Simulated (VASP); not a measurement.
# GaN (an interface model) in VASP: single point with LDA

Aim: the single point of GaN (an interface model) with LDA.

All numbers are computed with VASP 6.6.1; they aren't measurements. Logs are shortened: lines on timing, memory, paths and dates and some standing lists are left out, and cuts for length are marked.

## 1. The cell of the first run

The cell holds layers of an interface, 16 atoms: a = 3.150 Å, b = 3.150 Å, c = 20.578 Å, α = 90.00°, β = 90.00°, γ = 120.00°.

## 2. Single point, LDA

INCAR reads:

```
SYSTEM = GaN
PREC = Accurate ; ENCUT = 520
EDIFF = 1E-6 ; ISMEAR = 0
SIGMA = 0.03 ; LREAL = .False.
LASPH = .True. ; NELM = 120
ALGO = Normal ; ISIF = 2
LWAVE = .False. ; LCHARG = .False.
NBANDS = 86 ; GGA_COMPAT = .False.
```

KPOINTS reads:

```
Automatic mesh
0
Gamma
  12 12 2
  0 0 0
```

POSCAR reads:

```
GaN
1.0
    3.1503048116      0.0000000286      0.0000000000
   -1.5751524306      2.7282439822      0.0000000000
    0.0000000000      0.0000000000     20.5777060592
Ga N
8 8
Direct
    0.0000000000      0.0000000000     -0.0000000120
    0.3333333333      0.6666666667      0.1249999700
    0.6666666667      0.3333333333      0.2499999519
    0.0000000000      0.0000000000      0.3749999579
    0.3333333333      0.6666666667      0.4999999880
    0.0000000000      0.0000000000      0.6249999700
    0.6666666667      0.3333333333      0.7499999519
    0.3333333333      0.6666666667      0.8749999579
    0.0000000000      0.0000000000      0.0937499745
    0.3333333333      0.6666666667      0.2187499564
    0.6666666667      0.3333333333      0.3437499624
    0.0000000000      0.0000000000      0.4687499685
    0.3333333333      0.6666666667      0.5937499745
    0.0000000000      0.0000000000      0.7187499564
    0.6666666667      0.3333333333      0.8437499624
    0.3333333333      0.6666666667      0.9687499685
```

Potentials or basis: VASP PAW LDA potentials, release 64 (Ga_d, N).

On the command line:

```bash
$ cat potpaw_LDA.64/Ga_d/POTCAR potpaw_LDA.64/N/POTCAR > POTCAR
$ mpirun -np 1 vasp_std > vasp.out
```

OUTCAR:

```text
SYSTEM = GaN
   PREC = Accurate
   ENCUT = 520
   EDIFF = 1E-6
   ISMEAR = 0
   LREAL = .False.
   LASPH = .True.
   NELM = 120
   ISIF = 2

 ion  position               nearest neighbor table
   1  0.000  0.000  1.000-   9 1.93  16 1.93  16 1.93  16 1.93
   2  0.333  0.667  0.125-  10 1.93   9 1.93   9 1.93   9 1.93
   3  0.667  0.333  0.250-  10 1.93  10 1.93  10 1.93  11 1.93
   4  0.000  0.000  0.375-  11 1.93  11 1.93  11 1.93  12 1.93
   5  0.333  0.667  0.500-  13 1.93  12 1.93  12 1.93  12 1.93
   6  0.000  0.000  0.625-  14 1.93  13 1.93  13 1.93  13 1.93
[... 8 lines left out ...]
  15  0.667  0.333  0.844-   8 1.93   8 1.93   8 1.93   7 1.93
  16  0.333  0.667  0.969-   1 1.93   1 1.93   1 1.93   8 1.93

  LATTYP: Found a hexagonal cell.
 ALAT       =     3.1503048116
 C/A-ratio  =     6.5319730280

  Lattice vectors:

 A1 = (   3.1503048116,   0.0000000286,   0.0000000000)
 A2 = (  -1.5751524306,   2.7282439822,   0.0000000000)
 A3 = (   0.0000000000,   0.0000000000,  20.5777060592)

Analysis of symmetry for initial positions (statically):
=====================================================================
 Subroutine PRICEL returns:
 Original cell was already a primitive cell.

 Routine SETGRP: Setting up the symmetry group for a
 hexagonal supercell.

 Subroutine GETGRP returns: Found 12 space group operations
 (whereof  6 operations were pure point group operations)
 out of a pool of 24 trial point group operations.

The static configuration has the point symmetry C_3v.
 The point group associated with its full space group is C_6v.

Analysis of symmetry for dynamics (positions and initial velocities):
=====================================================================
 Subroutine PRICEL returns:
 Original cell was already a primitive cell.

 Routine SETGRP: Setting up the symmetry group for a
 hexagonal supercell.

 Subroutine GETGRP returns: Found 12 space group operations
 (whereof  6 operations were pure point group operations)
 out of a pool of 24 trial point group operations.

The dynamic configuration has the point symmetry C_3v.
 The point group associated with its full space group is C_6v.

 Subroutine INISYM returns: Found 12 space group operations
 (whereof  6 operations are pure point group operations),
 and found     1 'primitive' translations

----------------------------------------------------------------------------------------

                                     Primitive cell

  volume of cell :     176.8613

  direct lattice vectors                    reciprocal lattice vectors
     3.150304812  0.000000029  0.000000000     0.317429600  0.183268069  0.000000000
    -1.575152431  2.728243982  0.000000000    -0.000000003  0.366536131  0.000000000
     0.000000000  0.000000000 20.577706059     0.000000000  0.000000000  0.048596282

  length of vectors
     3.150304812  3.150304812 20.577706059     0.366536131  0.366536131  0.048596282

  position of ions in fractional coordinates (direct lattice)
     0.000000000  0.000000000  0.999999988
     0.333333333  0.666666667  0.124999970
     0.666666667  0.333333333  0.249999952
     0.000000000  0.000000000  0.374999958
     0.333333333  0.666666667  0.499999988
     0.000000000  0.000000000  0.624999970
[... 8 lines left out ...]
     0.666666667  0.333333333  0.843749962
     0.333333333  0.666666667  0.968749968

  ion indices of the primitive-cell ions
   primitive index   ion index
                 1           1
                 2           2
                 3           3
                 4           4
                 5           5
                 6           6
[... 8 lines left out ...]
                15          15
                16          16

----------------------------------------------------------------------------------------

 KPOINTS: Automatic mesh

Automatic generation of k-mesh.
 Grid dimensions read from file:
 generate k-points for:   12   12    2

 Generating k-lattice:

  Cartesian coordinates                     Fractional coordinates (reciprocal lattice)
     0.026452467  0.015272339  0.000000000     0.083333333  0.000000000  0.000000000
    -0.000000000  0.030544678  0.000000000     0.000000000  0.083333333  0.000000000
     0.000000000  0.000000000  0.024298141     0.000000000  0.000000000  0.500000000

  Length of vectors
     0.030544678  0.030544678  0.024298141

  Shift w.r.t. Gamma in fractional coordinates (k-lattice)
     0.000000000  0.000000000  0.000000000

 Subroutine IBZKPT returns following result:
 ===========================================

 Found     38 irreducible k-points:

 Following reciprocal coordinates:
            Coordinates               Weight
  0.000000  0.000000  0.000000      1.000000
  0.083333 -0.000000  0.000000      6.000000
  0.166667 -0.000000  0.000000      6.000000
  0.250000  0.000000  0.000000      6.000000
  0.333333  0.000000  0.000000      6.000000
  0.416667 -0.000000  0.000000      6.000000
[... 16 lines left out ...]
  0.250000  0.000000  0.500000      6.000000
  0.333333  0.000000  0.500000      6.000000
 [... further k-points ...]
   k-points           NKPTS =     38   k-points in BZ     NKDIM =     38   number of bands    NBANDS=     86
   number of dos      NEDOS =    301   number of ions     NIONS =     16
   total plane-waves  NPLWV =  92160
   dimension x,y,z NGX =    24 NGY =   24 NGZ =  160
   dimension x,y,z NGXF=    48 NGYF=   48 NGZF=  320
   ions per type =               8   8
   NGX,Y,Z   is equivalent  to a cutoff of  12.67, 12.67, 12.93 a.u.
   NGXF,Y,Z  is equivalent  to a cutoff of  25.33, 25.33, 25.85 a.u.
 SYSTEM =  GaN
   PREC   = accura    normal or accurate (medium, high low for compatibility)
   ISTART =      0    job   : 0-new  1-cont  2-samecut
   ICHARG =      2    charge: 1-file 2-atom 10-const
   ISPIN  =      1    spin polarized calculation?
   LNONCOLLINEAR =      F non collinear calculations
   LSORBIT =      F    spin-orbit coupling
   LASPH  =      T    aspherical Exc in radial PAW
   ENCUT  =  520.0 eV  38.22 Ry    6.18 a.u.   5.86  5.86 38.26*2*pi/ulx,y,z
   NELM   =    120;   NELMIN=  2; NELMDL= -5     # of ELM steps
   EDIFF  = 0.1E-05   stopping-criterion for ELM
   LREAL  =      F    real-space projection
[... 7 lines left out ...]
   TEBEG  =    0.0;   TEEND  =   0.0 temperature during run
   PSTRESS=    0.0 pullay stress
   NELECT =     144.0000    total number of electrons
   NUPDOWN=      -1.0000    fix difference up-down
   EMIN   =  10.00;   EMAX   =-10.00  energy-range for DOS
   EFERMI =   0.00;   METHOD = LEGACY
   ISMEAR =     0;   SIGMA  =   0.03  broadening in eV -4-tet -1-fermi 0-gaus
   EFERMI_NEDOS =   21; number of points for ismear=-14 and -15
   IALGO  =     38    algorithm
   IMIX   =      4    mixing-type and parameters
     AMIX     =   0.40;   BMIX     =  1.00
     AMIX_MAG =   1.60;   BMIX_MAG =  1.00
  volume/ion in A,a.u.               =      11.05        74.59
  Fermi-wavevector in a.u.,A,eV,Ry     =   1.528685  2.888796 31.795164  2.336879
  Thomas-Fermi vector in A             =   2.636410
   LORBIT       =      0    0 simple, 1 ext, 2 COOP (PROOUT), +10 PAW based schemes
   GGA     = CA    functional components
   LHFCALC =     F    Hartree Fock is set to
   AEXX    =    0.0000 exact exchange contribution
   IVDW    =     0    specifies the selected vdW correction
   LEPSILON=     F    determine dielectric tensor
   LRPA    =     F    only Hartree local field effects (RPA)
 non-spin polarized calculation
 Gauss-broadening in eV      SIGMA  =   0.03
  energy-cutoff  :      520.00
  volume of cell :      176.86
 maximum number of plane-waves:      4792
 NGX is ok and might be reduce to    24
   NGX = 11   NGY = 11   NGZ = 77

 number of electron     144.0000120 magnetization

 Free energy of the ion-electron system (eV)
  ---------------------------------------------------
  ext. energy  EPLUGINS =         0.00000000
  ---------------------------------------------------
  free energy    TOTEN  =      -111.57630621 eV

  energy without entropy =     -111.57630621  energy(sigma->0) =     -111.57630621

 E-fermi :   5.5497     XC(G=0): -12.3029

 val. band max:        5.4279519397   @ k =   0.0000   0.0000   0.0000
 cond. band min:       7.4360536132   @ k =   0.0000   0.0000   0.0000
 fundamental gap:      2.0081016734
 Fermi energy:         5.5497019010

 k-point     1 :       0.0000    0.0000    0.0000
  band No.  band energies     occupation
      1     -10.6931      2.00000
      2     -10.5228      2.00000
      3     -10.4933      2.00000
      4     -10.1054      2.00000
      5     -10.0880      2.00000
      6      -9.8098      2.00000
[... 76 lines left out ...]
     83      14.2314      0.00000
     84      14.2354      0.00000

 k-point     2 :       0.0833   -0.0000    0.0000
  band No.  band energies     occupation
      1     -10.6183      2.00000
      2     -10.4549      2.00000
      3     -10.4257      2.00000
      4     -10.0583      2.00000
      5     -10.0415      2.00000
      6      -9.7834      2.00000
[... 1903 lines left out ...]
     83      13.0648      0.00000
     84      13.0648      0.00000

 k-point    24 :       0.3333    0.0000    0.5000
  band No.  band energies     occupation
      1      -9.8867      2.00000
      2      -9.8867      2.00000
      3      -9.7553      2.00000
      4      -9.7553      2.00000
      5      -9.6234      2.00000
      6      -9.6234      2.00000
[... 76 lines left out ...]
     83      13.0996      0.00000
     84      13.0996      0.00000

 [... further k-points ...]

 [bands above 84 left out]

------------------------ aborting loop because EDIFF is reached ----------------------------------------

  FORCE on cell =-STRESS in cart. coord.  units (eV):
  Direction    XX          YY          ZZ          XY          YZ          ZX
  --------------------------------------------------------------------------------------
  -------------------------------------------------------------------------------------
  Total        1.2256792      1.2256792      1.2775700     -0.0000000      0.0000000      0.0000000
  in kB       11.1033664     11.1033664     11.5734419     -0.0000000      0.0000000      0.0000000
  external PRESSURE =      11.2600582 kB  Pullay stress =       0.0000000 kB

 VOLUME and BASIS-vectors are now :
 -----------------------------------------------------------------------------
  energy-cutoff  :      520.00
  volume of cell :      176.86
      direct lattice vectors                 reciprocal lattice vectors
     3.150304812  0.000000029  0.000000000     0.317429600  0.183268069  0.000000000
    -1.575152431  2.728243982  0.000000000    -0.000000003  0.366536131  0.000000000
     0.000000000  0.000000000 20.577706059     0.000000000  0.000000000  0.048596282

 POSITION                                       TOTAL-FORCE (eV/Angst)
 -----------------------------------------------------------------------------------
      0.00000      0.00000     20.57771         0.000000     -0.000000      0.017669
     -0.00000      1.81883      2.57221         0.000000      0.000000     -0.045600
      1.57515      0.90941      5.14443        -0.000000     -0.000000     -0.021319
      0.00000      0.00000      7.71664        -0.000000      0.000000     -0.021756
     -0.00000      1.81883     10.28885         0.000000      0.000000      0.017669
      0.00000      0.00000     12.86107        -0.000000      0.000000     -0.045600
[... 8 lines left out ...]
      1.57515      0.90941     17.36244        -0.000000     -0.000000      0.022837
     -0.00000      1.81883     19.93465        -0.000000      0.000000     -0.002573
 -----------------------------------------------------------------------------------
    total drift:                               -0.000002     -0.000003      0.001527

  FREE ENERGIE OF THE ION-ELECTRON SYSTEM (eV)
  ---------------------------------------------------
  free  energy   TOTEN  =      -111.5763062068 eV

  energy  without entropy=     -111.5763062068  energy(sigma->0) =     -111.57630621
```

It took 21 min on 1 thread of Intel Xeon 8259CL, shared host; peak memory 0.5 GiB.

What came out:

| Property | Result |
| --- | --- |
| Free energy | -111.5763 eV |
| Pressure | 1.1 GPa |
| Largest force | 0.046 eV/Å |
| Band gap on the k mesh | 2.01 eV |

Forces in eV/Å, atoms in the order of the input:
```
Ga   0.000  0.000  0.018
Ga   0.000  0.000 -0.046
Ga   0.000  0.000 -0.021
Ga   0.000  0.000 -0.022
Ga   0.000  0.000  0.018
Ga   0.000  0.000 -0.046
Ga   0.000  0.000 -0.021
Ga   0.000  0.000 -0.022
N    0.000  0.000  0.032
N    0.000  0.000  0.019
N    0.000  0.000  0.023
N    0.000  0.000 -0.003
N    0.000  0.000  0.032
N    0.000  0.000  0.019
N    0.000  0.000  0.023
N    0.000  0.000 -0.003
```

Levels at points of the mesh, in eV from the valence-band top:
| k point | band 68 | band 69 | band 70 | band 71 | band 72 | band 73 | band 74 | band 75 | band 76 | band 77 |
| --- | --- | --- | --- | --- | --- | --- | --- | --- | --- | --- |
| (0.00, 0.00, 0.00) | -0.16 | -0.16 | -0.02 | 0.00 | 0.00 | 2.01 | 3.06 | 3.17 | 4.19 | 4.36 |
| (0.50, 0.00, 0.00) | -1.59 | -1.36 | -1.33 | -1.25 | -1.03 | 3.51 | 3.74 | 4.50 | 4.67 | 4.95 |
| (0.00, 0.00, 0.50) | -0.35 | -0.04 | -0.04 | -0.04 | -0.04 | 2.41 | 2.41 | 3.78 | 3.78 | 4.52 |
| (0.50, 0.00, 0.50) | -1.67 | -1.41 | -1.41 | -1.11 | -1.11 | 3.65 | 3.65 | 4.46 | 4.46 | 5.33 |
